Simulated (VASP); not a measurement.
# ZrB2 (P6/mmm) in VASP: a series of runs

ZrB2 is run at these levels: PBEsol; tasks: relaxation of shape and atoms at fixed volume.

Program: VASP 6.6.1. These are calculated values, not measurements. Logs are shortened: lines on timing, memory, paths and dates and some standing lists are left out, and cuts for length are marked.

### 1 The cell of the first run

The structure is hexagonal, space group P6/mmm (No. 191). The conventional cell has a = 3.060 Å, b = 3.060 Å, c = 3.391 Å, α = 90.00°, β = 90.00°, γ = 120.00°. Within 3.2 Å of Zr (site symmetry 6/mmm) lie 12 B at 2.45 Å and 6 Zr at 3.06 Å. B (site symmetry -6m2) has 3 B at 1.77 Å within 2.3 Å.

### 2 Relaxation of shape and atoms at fixed volume, PBEsol (9.17 Å³/atom)

File INCAR:

```
  PREC = Accurate
  ENCUT = 600
  EDIFF = 1E-6
  ISMEAR = 0
  SIGMA = 0.1
  LREAL = False
  LASPH = True
  NELM = 100
  ALGO = Fast
  ISIF = 4
  LWAVE = False
  LCHARG = False
  GGA = PS
  IBRION = 2
  NSW = 50
  EDIFFG = -0.01
```

File KPOINTS:

```
Automatic mesh
0
Gamma
  18 18 12
```

File POSCAR:

```
ZrB2
1.0
    3.0604721209      0.0000000000      0.0000000000
   -1.5302360605      2.6504466043      0.0000000000
    0.0000000000      0.0000000000      3.3911980805
Zr B
1 2
Direct
    0.0000000000      0.0000000000      0.0000000000
    0.3333333333      0.6666666667      0.5000000000
    0.6666666667      0.3333333333      0.5000000000
```

Potentials or basis: VASP PAW PBE potentials, release 64 (Zr_sv, B).

Run with:

```console
$ cat potpaw_PBE.64/Zr_sv/POTCAR potpaw_PBE.64/B/POTCAR > POTCAR
$ mpirun -np 1 vasp_std > vasp.out
```

OUTCAR:

```text
PREC = Accurate
   ENCUT = 600
   EDIFF = 1E-6
   ISMEAR = 0
   LREAL = False
   LASPH = True
   NELM = 100
   ISIF = 4
   GGA = PS
   IBRION = 2
   NSW = 50
   EDIFFG = -0.01

 ion  position               nearest neighbor table
   1  0.000  0.000  0.000-   2 2.45   3 2.45   2 2.45   3 2.45   3 2.45   3 2.45   2 2.45   2 2.45
                             3 2.45   3 2.45   2 2.45   2 2.45
   2  0.333  0.667  0.500-   3 1.77   3 1.77   3 1.77   1 2.45   1 2.45   1 2.45   1 2.45   1 2.45
                             1 2.45
   3  0.667  0.333  0.500-   2 1.77   2 1.77   2 1.77   1 2.45   1 2.45   1 2.45   1 2.45   1 2.45
                             1 2.45

  LATTYP: Found a hexagonal cell.
 ALAT       =     3.0604721209
 C/A-ratio  =     1.1080637060

  Lattice vectors:

 A1 = (   3.0604721209,   0.0000000000,   0.0000000000)
 A2 = (  -1.5302360605,   2.6504466043,   0.0000000000)
 A3 = (   0.0000000000,   0.0000000000,   3.3911980805)

Analysis of symmetry for initial positions (statically):
=====================================================================
 Subroutine PRICEL returns:
 Original cell was already a primitive cell.

 Routine SETGRP: Setting up the symmetry group for a
 hexagonal supercell.

 Subroutine GETGRP returns: Found 24 space group operations
 (whereof 24 operations were pure point group operations)
 out of a pool of 24 trial point group operations.

The static configuration has the point symmetry D_6h.

Analysis of symmetry for dynamics (positions and initial velocities):
=====================================================================
 Subroutine PRICEL returns:
 Original cell was already a primitive cell.

 Routine SETGRP: Setting up the symmetry group for a
 hexagonal supercell.

 Subroutine GETGRP returns: Found 24 space group operations
 (whereof 24 operations were pure point group operations)
 out of a pool of 24 trial point group operations.

The dynamic configuration has the point symmetry D_6h.

 Subroutine INISYM returns: Found 24 space group operations
 (whereof 24 operations are pure point group operations),
 and found     1 'primitive' translations

----------------------------------------------------------------------------------------

                                     Primitive cell

  volume of cell :      27.5081

  direct lattice vectors                    reciprocal lattice vectors
     3.060472121  0.000000000  0.000000000     0.326746973  0.188647453  0.000000000
    -1.530236061  2.650446604  0.000000000     0.000000000  0.377294905  0.000000000
     0.000000000  0.000000000  3.391198081     0.000000000  0.000000000  0.294881035

  length of vectors
     3.060472121  3.060472121  3.391198081     0.377294905  0.377294905  0.294881035

  position of ions in fractional coordinates (direct lattice)
     0.000000000  0.000000000  0.000000000
     0.333333333  0.666666667  0.500000000
     0.666666667  0.333333333  0.500000000

  ion indices of the primitive-cell ions
   primitive index   ion index
                 1           1
                 2           2
                 3           3

----------------------------------------------------------------------------------------

 KPOINTS: Automatic mesh

Automatic generation of k-mesh.
 Grid dimensions read from file:
 generate k-points for:   18   18   12

 Generating k-lattice:

  Cartesian coordinates                     Fractional coordinates (reciprocal lattice)
     0.018152610  0.010480414  0.000000000     0.055555556  0.000000000  0.000000000
     0.000000000  0.020960828  0.000000000     0.000000000  0.055555556  0.000000000
     0.000000000  0.000000000  0.024573420     0.000000000  0.000000000  0.083333333
[... 73 lines left out ...]
   EFERMI_NEDOS =   21; number of points for ismear=-14 and -15
   IALGO  =     68    algorithm
   IMIX   =      4    mixing-type and parameters
     AMIX     =   0.40;   BMIX     =  1.00
     AMIX_MAG =   1.60;   BMIX_MAG =  1.00
  volume/ion in A,a.u.               =       9.17        61.88
  Fermi-wavevector in a.u.,A,eV,Ry     =   1.421277  2.685824 27.484161  2.020029
  Thomas-Fermi vector in A             =   2.542104
   LORBIT       =      0    0 simple, 1 ext, 2 COOP (PROOUT), +10 PAW based schemes
   GGA     = PS    functional components
   LHFCALC =     F    Hartree Fock is set to
   AEXX    =    0.0000 exact exchange contribution
   IVDW    =     0    specifies the selected vdW correction
   LEPSILON=     F    determine dielectric tensor
   LRPA    =     F    only Hartree local field effects (RPA)
 conjugate gradient relaxation of ions
 non-spin polarized calculation
 RMM-DIIS sequential band-by-band and
 Gauss-broadening in eV      SIGMA  =   0.10
  energy-cutoff  :      600.00
  volume of cell :       27.51
 maximum number of plane-waves:       942
   NGX = 13   NGY = 13   NGZ = 13

--------------------------------------- Ionic step        1  -------------------------------------------

 number of electron      18.0000000 magnetization

 Free energy of the ion-electron system (eV)
  ---------------------------------------------------
  ext. energy  EPLUGINS =         0.00000000
  ---------------------------------------------------
  free energy    TOTEN  =       -26.17415564 eV

  energy without entropy =      -26.17321180  energy(sigma->0) =      -26.17368372

------------------------ aborting loop because EDIFF is reached ----------------------------------------

  FORCE on cell =-STRESS in cart. coord.  units (eV):
  Direction    XX          YY          ZZ          XY          YZ          ZX
  --------------------------------------------------------------------------------------
  -------------------------------------------------------------------------------------
  Total        4.9682438      4.9682438      4.8861267     -0.0000000     -0.0000000      0.0000000
  in kB      289.3695562    289.3695562    284.5867432     -0.0000000     -0.0000000      0.0000000
  external PRESSURE =     287.7752852 kB  Pullay stress =       0.0000000 kB

 VOLUME and BASIS-vectors are now :
 -----------------------------------------------------------------------------
  energy-cutoff  :      600.00
  volume of cell :       27.51
      direct lattice vectors                 reciprocal lattice vectors
     3.060472121  0.000000000  0.000000000     0.326746973  0.188647453  0.000000000
    -1.530236061  2.650446604  0.000000000     0.000000000  0.377294905  0.000000000
     0.000000000  0.000000000  3.391198081     0.000000000  0.000000000  0.294881035

 POSITION                                       TOTAL-FORCE (eV/Angst)
 -----------------------------------------------------------------------------------
      0.00000      0.00000      0.00000        -0.000000      0.000000      0.000000
     -0.00000      1.76696      1.69560         0.000000     -0.000000      0.000000
      1.53024      0.88348      1.69560        -0.000000      0.000000      0.000000
 -----------------------------------------------------------------------------------
    total drift:                               -0.000000      0.000000      0.000000

  FREE ENERGIE OF THE ION-ELECTRON SYSTEM (eV)
  ---------------------------------------------------
  free  energy   TOTEN  =       -26.1741556411 eV

  energy  without entropy=      -26.1732118006  energy(sigma->0) =      -26.17368372

--------------------------------------- Ionic step        2  -------------------------------------------

 number of electron      18.0000000 magnetization

 Free energy of the ion-electron system (eV)
  ---------------------------------------------------
  ext. energy  EPLUGINS =         0.00000000
  ---------------------------------------------------
  free energy    TOTEN  =       -26.17418772 eV

  energy without entropy =      -26.17323638  energy(sigma->0) =      -26.17371205

 E-fermi :  11.7381     XC(G=0): -13.0680

 val. band max:       11.7302917663   @ k =   0.2222   0.2222   0.0833
 cond. band min:      11.7719722395   @ k =   0.3889   0.2222   0.0000
 fundamental gap:      0.0416804732
 Fermi energy:        11.7380921659

 k-point     1 :       0.0000    0.0000    0.0000
  band No.  band energies     occupation
      1     -36.4431      2.00000
      2     -14.7359      2.00000
      3     -13.9925      2.00000
      4     -13.9925      2.00000
      5      -1.4805      2.00000
      6       8.7937      2.00000
      7       8.7937      2.00000
      8       8.8321      2.00000
      9       9.5304      2.00000
     10      15.6206      0.00000
     11      15.6247      0.00000
     12      16.5475      0.00000
     13      16.5522      0.00000
[... 354 lines left out ...]
  band No.  band energies     occupation
      1     -36.2592      2.00000
      2     -15.2582      2.00000
      3     -14.4723      2.00000
      4     -14.3946      2.00000
      5       2.0758      2.00000
      6       3.7617      2.00000
      7       7.1961      2.00000
      8       7.6515      2.00000
      9      10.1027      2.00000
     10      12.1669      0.00000
     11      15.4710      0.00000
     12      16.8204      0.00000
     13      17.5228      0.00000

 [... further k-points ...]

------------------------ aborting loop because EDIFF is reached ----------------------------------------

  FORCE on cell =-STRESS in cart. coord.  units (eV):
  Direction    XX          YY          ZZ          XY          YZ          ZX
  --------------------------------------------------------------------------------------
  -------------------------------------------------------------------------------------
  Total        4.9363674      4.9363674      4.9446243     -0.0000000      0.0000000     -0.0000000
  in kB      287.5129524    287.5129524    287.9938629     -0.0000000      0.0000000     -0.0000000
  external PRESSURE =     287.6732559 kB  Pullay stress =       0.0000000 kB

 VOLUME and BASIS-vectors are now :
 -----------------------------------------------------------------------------
  energy-cutoff  :      600.00
  volume of cell :       27.51
      direct lattice vectors                 reciprocal lattice vectors
     3.061819848 -0.000000000  0.000000000     0.326603148  0.188564415  0.000000000
    -1.530909924  2.651613770 -0.000000000     0.000000000  0.377128831  0.000000000
     0.000000000 -0.000000000  3.388213318     0.000000000  0.000000000  0.295140803

 POSITION                                       TOTAL-FORCE (eV/Angst)
 -----------------------------------------------------------------------------------
      3.06182     -0.00000      0.00000         0.000000     -0.000000      0.000000
     -0.00000      1.76774      1.69411        -0.000000      0.000000      0.000000
      1.53091      0.88387      1.69411         0.000000     -0.000000     -0.000000
 -----------------------------------------------------------------------------------
    total drift:                                0.000000      0.000000     -0.000000

  FREE ENERGIE OF THE ION-ELECTRON SYSTEM (eV)
  ---------------------------------------------------
  free  energy   TOTEN  =       -26.1741877239 eV

  energy  without entropy=      -26.1732363841  energy(sigma->0) =      -26.17371205

 reached required accuracy - stopping structural energy minimisation
```

It took 2.3 min on 1 thread of Oxide Virtual Turin-like, shared host; peak memory 0.21 GiB.

What came out:

| Property | Result |
| --- | --- |
| Free energy | -26.1742 eV |
| Energy gained by relaxing | 0.0 meV/atom |
| Ionic steps | 2 |
| Pressure after relaxing | 28.8 GPa |
| Band gap on the k mesh | zero (bands 9 and 10 overlap by 1.32 eV) |

Final structure:
```yaml
crystal:
  lattice:
    - [3.06182, 0.00000, 0.00000]
    - [-1.53091, 2.65161, 0.00000]
    - [0.00000, 0.00000, 3.38821]
  atoms:
    - { symbol: Zr, position: [0.00000, 0.00000, 0.00000] }
    - { symbol: B, position: [0.33333, 0.66667, 0.50000] }
    - { symbol: B, position: [0.66667, 0.33333, 0.50000] }
```

Caveat: the PAW data sets were made with another functional, which shifts forces and pressure a little.

(Continued in part 2 of 2.)

The gap in the log of VASP goes by the Fermi energy; the results here count the filled bands.